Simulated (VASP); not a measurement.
# LiHF2 (P1) in VASP: notebook

The runs below take LiHF2 through single point, with PBEsol.

Everything below comes from runs of VASP 6.6.1. Logs are shortened: lines on timing, memory, paths and dates and some standing lists are left out, and cuts for length are marked.

**1. The cell of the first run**

The typed cell holds 4 atoms: a = 4.684 Å, b = 4.684 Å, c = 4.684 Å, α = 36.51°, β = 36.51°, γ = 36.51°.

**2. Single point, PBEsol (all F atoms moved -0.050 Å, as atom 3 along Cartesian [1 1 0])**

File INCAR:

```
SYSTEM = LiHF2
ALGO     = Normal         ! electronic algorithm
EDIFF    = 1E-6           ! SCF threshold, eV
ENCUT    = 520            ! plane-wave cutoff, eV
GGA      = PS             ! functional
ISIF     = 2              ! what is computed and relaxed
ISMEAR   = 0              ! smearing method
LASPH    = .True.         ! aspherical terms in the spheres
LCHARG   = .True.         ! write CHGCAR
LELF     = .True.         ! ELF
LREAL    = .False.        ! projectors in reciprocal space
LVHAR    = .True.       
LWAVE    = .False.        ! write WAVECAR
NBANDS   = 17             ! bands
NELM     = 100            ! most SCF steps
PREC     = Accurate       ! precision mode
SIGMA    = 0.05           ! smearing width, eV
```

File KPOINTS:

```
k-points
0
Gamma
  9 9 9
  0 0 0
```

File POSCAR:

```
LiHF2
1.0
    1.4669835874      0.8469633691      4.3666887241
   -1.4669835874      0.8469633691      4.3666887241
    0.0000000000     -1.6939267382      4.3666887241
Li H F
1 1 2
Direct
    0.0000000000      0.0000000000      0.0000000000
    0.5000000000      0.5000000000      0.5000000000
    0.3942942530      0.4183949583      0.4272164287
    0.5676904930      0.5917911983      0.6006126687
```

Potentials or basis: VASP PAW PBE potentials, release 64 (Li_sv, H, F).

Launch:

```console
> cat potpaw_PBE.64/Li_sv/POTCAR potpaw_PBE.64/H/POTCAR potpaw_PBE.64/F/POTCAR > POTCAR
> mpirun -np 1 vasp_std > vasp.out
```

OUTCAR:

```text
SYSTEM = LiHF2
   EDIFF = 1E-6
   ENCUT = 520
   GGA = PS
   ISIF = 2
   ISMEAR = 0
   LASPH = .True.
   LREAL = .False.
   NELM = 100
   PREC = Accurate

 ion  position               nearest neighbor table
   1  0.000  0.000  0.000-   4 1.95   3 1.96   3 1.98   4 2.00   4 2.02   3 2.03
   2  0.500  0.500  0.500-   3 1.14   4 1.14
   3  0.394  0.418  0.427-   2 1.14   1 1.96   1 1.98   1 2.03
   4  0.568  0.592  0.601-   2 1.14   1 1.95   1 2.00   1 2.02

  LATTYP: Found a trigonal (rhomboedric) cell.
 ALAT       =     4.6837333621
 COS(alpha) =     0.8038012759

  Lattice vectors:

 A1 = (   1.4669835874,   0.8469633691,   4.3666887241)
 A2 = (  -1.4669835874,   0.8469633691,   4.3666887241)
 A3 = (   0.0000000000,  -1.6939267382,   4.3666887241)

Analysis of symmetry for initial positions (statically):
=====================================================================
 Subroutine PRICEL returns:
 Original cell was already a primitive cell.

 Routine SETGRP: Setting up the symmetry group for a
 trigonal (rhombohedral) supercell.

 Subroutine GETGRP returns: Found  1 space group operations
 (whereof  1 operations were pure point group operations)
 out of a pool of 12 trial point group operations.

The static configuration has the point symmetry C_1 .

Analysis of symmetry for dynamics (positions and initial velocities):
=====================================================================
 Subroutine PRICEL returns:
 Original cell was already a primitive cell.

 Routine SETGRP: Setting up the symmetry group for a
 trigonal (rhombohedral) supercell.

 Subroutine GETGRP returns: Found  1 space group operations
 (whereof  1 operations were pure point group operations)
 out of a pool of 12 trial point group operations.

The dynamic configuration has the point symmetry C_1 .

 Subroutine INISYM returns: Found  1 space group operations
 (whereof  1 operations are pure point group operations),
 and found     1 'primitive' translations

----------------------------------------------------------------------------------------

                                     Primitive cell

  volume of cell :      32.5532

  direct lattice vectors                    reciprocal lattice vectors
     1.466983587  0.846963369  4.366688724     0.340835442  0.196781434  0.076335492
    -1.466983587  0.846963369  4.366688724    -0.340835442  0.196781434  0.076335492
     0.000000000 -1.693926738  4.366688724     0.000000000 -0.393562869  0.076335492

  length of vectors
     4.683733362  4.683733362  4.683733362     0.400897542  0.400897542  0.400897542

  position of ions in fractional coordinates (direct lattice)
     0.000000000  0.000000000  0.000000000
     0.500000000  0.500000000  0.500000000
     0.394294253  0.418394958  0.427216429
     0.567690493  0.591791198  0.600612669

  ion indices of the primitive-cell ions
   primitive index   ion index
                 1           1
                 2           2
                 3           3
                 4           4

----------------------------------------------------------------------------------------

 KPOINTS: k-points

Automatic generation of k-mesh.
 Grid dimensions read from file:
 generate k-points for:    9    9    9

 Generating k-lattice:

  Cartesian coordinates                     Fractional coordinates (reciprocal lattice)
     0.037870605  0.021864604  0.008481721     0.111111111  0.000000000  0.000000000
    -0.037870605  0.021864604  0.008481721     0.000000000  0.111111111  0.000000000
     0.000000000 -0.043729208  0.008481721     0.000000000  0.000000000  0.111111111

  Length of vectors
     0.044544171  0.044544171  0.044544171

  Shift w.r.t. Gamma in fractional coordinates (k-lattice)
     0.000000000  0.000000000  0.000000000

 Subroutine IBZKPT returns following result:
 ===========================================

 Found    365 irreducible k-points:

 Following reciprocal coordinates:
            Coordinates               Weight
  0.000000  0.000000  0.000000      1.000000
  0.111111 -0.000000  0.000000      2.000000
 -0.000000  0.111111  0.000000      2.000000
  0.000000  0.000000  0.111111      2.000000
  0.222222 -0.000000  0.000000      2.000000
 -0.000000  0.222222  0.000000      2.000000
[... 16 lines left out ...]
  0.333333  0.111111 -0.000000      2.000000
 -0.333333 -0.000000 -0.111111      2.000000
 [... further k-points ...]
   k-points           NKPTS =    365   k-points in BZ     NKDIM =    365   number of bands    NBANDS=     17
   number of dos      NEDOS =    301   number of ions     NIONS =      4
   total plane-waves  NPLWV =  46656
   dimension x,y,z NGX =    36 NGY =   36 NGZ =   36
   dimension x,y,z NGXF=    72 NGYF=   72 NGZF=   72
   ions per type =               1   1   2
   NGX,Y,Z   is equivalent  to a cutoff of  12.78, 12.78, 12.78 a.u.
   NGXF,Y,Z  is equivalent  to a cutoff of  25.56, 25.56, 25.56 a.u.
 SYSTEM =  LiHF2
   PREC   = accura    normal or accurate (medium, high low for compatibility)
   ISTART =      0    job   : 0-new  1-cont  2-samecut
   ICHARG =      2    charge: 1-file 2-atom 10-const
   ISPIN  =      1    spin polarized calculation?
   LNONCOLLINEAR =      F non collinear calculations
   LSORBIT =      F    spin-orbit coupling
   LASPH  =      T    aspherical Exc in radial PAW
   ENCUT  =  520.0 eV  38.22 Ry    6.18 a.u.   8.71  8.71  8.71*2*pi/ulx,y,z
   NELM   =    100;   NELMIN=  2; NELMDL= -5     # of ELM steps
   EDIFF  = 0.1E-05   stopping-criterion for ELM
   LREAL  =      F    real-space projection
   EDIFFG = 0.1E-04   stopping-criterion for IOM
   NSW    =      0    number of steps for IOM
   IBRION =     -1    ionic relax: 0-MD 1-quasi-New 2-CG
   NFREE  =      0    steps in history (QN), initial steepest desc. (CG)
   ISIF   =      2    stress and relaxation
   ISYM   =      2    0-nonsym 1-usesym 2-fastsym
   POTIM  = 0.5000    time-step for ionic-motion
   TEBEG  =    0.0;   TEEND  =   0.0 temperature during run
   PSTRESS=    0.0 pullay stress
   NELECT =      18.0000    total number of electrons
   NUPDOWN=      -1.0000    fix difference up-down
   EMIN   =  10.00;   EMAX   =-10.00  energy-range for DOS
   EFERMI =   0.00;   METHOD = LEGACY
   ISMEAR =     0;   SIGMA  =   0.05  broadening in eV -4-tet -1-fermi 0-gaus
   EFERMI_NEDOS =   21; number of points for ismear=-14 and -15
   IALGO  =     38    algorithm
   IMIX   =      4    mixing-type and parameters
     AMIX     =   0.40;   BMIX     =  1.00
     AMIX_MAG =   1.60;   BMIX_MAG =  1.00
  volume/ion in A,a.u.               =       8.14        54.92
  Fermi-wavevector in a.u.,A,eV,Ry     =   1.343697  2.539218 24.565598  1.805520
  Thomas-Fermi vector in A             =   2.471750
   LORBIT       =      0    0 simple, 1 ext, 2 COOP (PROOUT), +10 PAW based schemes
   GGA     = PS    functional components
   LHFCALC =     F    Hartree Fock is set to
   AEXX    =    0.0000 exact exchange contribution
   IVDW    =     0    specifies the selected vdW correction
   LEPSILON=     F    determine dielectric tensor
   LRPA    =     F    only Hartree local field effects (RPA)
 non-spin polarized calculation
 Gauss-broadening in eV      SIGMA  =   0.05
  energy-cutoff  :      520.00
  volume of cell :       32.55
 maximum number of plane-waves:       898
   NGX = 17   NGY = 17   NGZ = 17

 number of electron      17.9999998 magnetization

 Free energy of the ion-electron system (eV)
  ---------------------------------------------------
  ext. energy  EPLUGINS =         0.00000000
  ---------------------------------------------------
  free energy    TOTEN  =       -18.58550349 eV

  energy without entropy =      -18.58550349  energy(sigma->0) =      -18.58550349

 E-fermi :  -2.3294     XC(G=0):  -9.4519

 val. band max:       -2.6765064029   @ k =  -0.4444  -0.3333  -0.4444
 cond. band min:       5.5878698684   @ k =   0.0000   0.0000   0.0000
 fundamental gap:      8.2643762713
 Fermi energy:        -2.3294050555

 k-point     1 :       0.0000    0.0000    0.0000
  band No.  band energies     occupation
      1     -42.4876      2.00000
      2     -23.7132      2.00000
      3     -22.2176      2.00000
      4      -8.4709      2.00000
      5      -3.0886      2.00000
      6      -3.0865      2.00000
[... 9 lines left out ...]
     16      21.3152      0.00000
     17      21.3153      0.00000

 k-point     2 :       0.1111   -0.0000    0.0000
  band No.  band energies     occupation
      1     -42.4837      2.00000
      2     -23.6763      2.00000
      3     -22.1996      2.00000
      4      -8.4109      2.00000
      5      -3.4246      2.00000
      6      -3.1382      2.00000
[... 9 lines left out ...]
     16      18.9471      0.00000
     17      21.3352      0.00000

 k-point     3 :      -0.0000    0.1111    0.0000
  band No.  band energies     occupation
      1     -42.4837      2.00000
      2     -23.6763      2.00000
      3     -22.1995      2.00000
      4      -8.4110      2.00000
      5      -3.4232      2.00000
      6      -3.1502      2.00000
[... 9 lines left out ...]
     16      18.9480      0.00000
     17      21.3391      0.00000

 k-point     4 :       0.0000    0.0000    0.1111
  band No.  band energies     occupation
      1     -42.4837      2.00000
      2     -23.6763      2.00000
      3     -22.1996      2.00000
      4      -8.4109      2.00000
      5      -3.4239      2.00000
      6      -3.1472      2.00000
[... 9 lines left out ...]
     16      18.9474      0.00000
     17      21.3372      0.00000
[... 343 lines left out ...]
      1     -42.4768      2.00000
      2     -23.5925      2.00000
      3     -22.1912      2.00000
      4      -8.2366      2.00000
      5      -3.8862      2.00000
      6      -3.4789      2.00000
[... 9 lines left out ...]
     16      17.7215      0.00000
     17      21.6626      0.00000

 k-point    23 :       0.3333    0.1111   -0.0000
  band No.  band energies     occupation
      1     -42.4662      2.00000
      2     -23.4808      2.00000
      3     -22.1491      2.00000
      4      -8.0578      2.00000
      5      -4.5484      2.00000
      6      -3.7543      2.00000
[... 9 lines left out ...]
     16      17.1966      0.00000
     17      20.7904      0.00000

 k-point    24 :      -0.3333   -0.0000   -0.1111
  band No.  band energies     occupation
      1     -42.4662      2.00000
      2     -23.4808      2.00000
      3     -22.1492      2.00000
      4      -8.0577      2.00000
      5      -4.5479      2.00000
      6      -3.7507      2.00000
[... 9 lines left out ...]
     16      17.2736      0.00000
     17      20.7912      0.00000

 [... further k-points ...]
[... 5 lines left out ...]
  --------------------------------------------------------------------------------------
  -------------------------------------------------------------------------------------
  Total        0.3108803      0.3109002      0.5775319     -0.0014798     -0.0000042     -0.0125154
  in kB       15.3006684     15.3016468     28.4245230     -0.0728314     -0.0002054     -0.6159722
  external PRESSURE =      19.6756127 kB  Pullay stress =       0.0000000 kB

 VOLUME and BASIS-vectors are now :
 -----------------------------------------------------------------------------
  energy-cutoff  :      520.00
  volume of cell :       32.55
      direct lattice vectors                 reciprocal lattice vectors
     1.466983587  0.846963369  4.366688724     0.340835442  0.196781434  0.076335492
    -1.466983587  0.846963369  4.366688724    -0.340835442  0.196781434  0.076335492
     0.000000000 -1.693926738  4.366688724     0.000000000 -0.393562869  0.076335492

 POSITION                                       TOTAL-FORCE (eV/Angst)
 -----------------------------------------------------------------------------------
      0.00000      0.00000      0.00000        -0.082768     -0.082742      0.000573
      0.00000      0.00000      6.55003        -0.155215     -0.155190     -0.000075
     -0.03536     -0.03536      5.41428         0.112073      0.119081     -0.111001
     -0.03536     -0.03536      7.68578         0.125910      0.118851      0.110503
 -----------------------------------------------------------------------------------
    total drift:                                0.000102      0.000001      0.000002

  FREE ENERGIE OF THE ION-ELECTRON SYSTEM (eV)
  ---------------------------------------------------
  free  energy   TOTEN  =       -18.5855034923 eV

  energy  without entropy=      -18.5855034923  energy(sigma->0) =      -18.58550349
```

It took 2.9 min on 1 thread of Intel Xeon Platinum 8488C (Sapphire Rapids), shared host; peak memory 0.32 GiB.

Results:

- Free energy: -18.5855 eV
- Largest force: 0.219 eV/Å
- Band gap on the k mesh: 8.26 eV, indirect (least direct gap 8.43 eV)

Forces on the atoms (eV/Å):
```
Li  -0.083 -0.083  0.001
H   -0.155 -0.155  0.000
F    0.112  0.119 -0.111
F    0.126  0.119  0.111
```

Caveat: the cell differs from its parent crystal (all F atoms moved -0.050 Å, as atom 3 along Cartesian [1 1 0]); the cutoff is under 1.25 times the usual one of these potentials, so pressure, stress and relaxed cells hold a basis-set (Pulay) error; the PAW data sets were made with another functional, which shifts forces and pressure a little. A k mesh can miss the band edges.

[end of part 1 of 2]
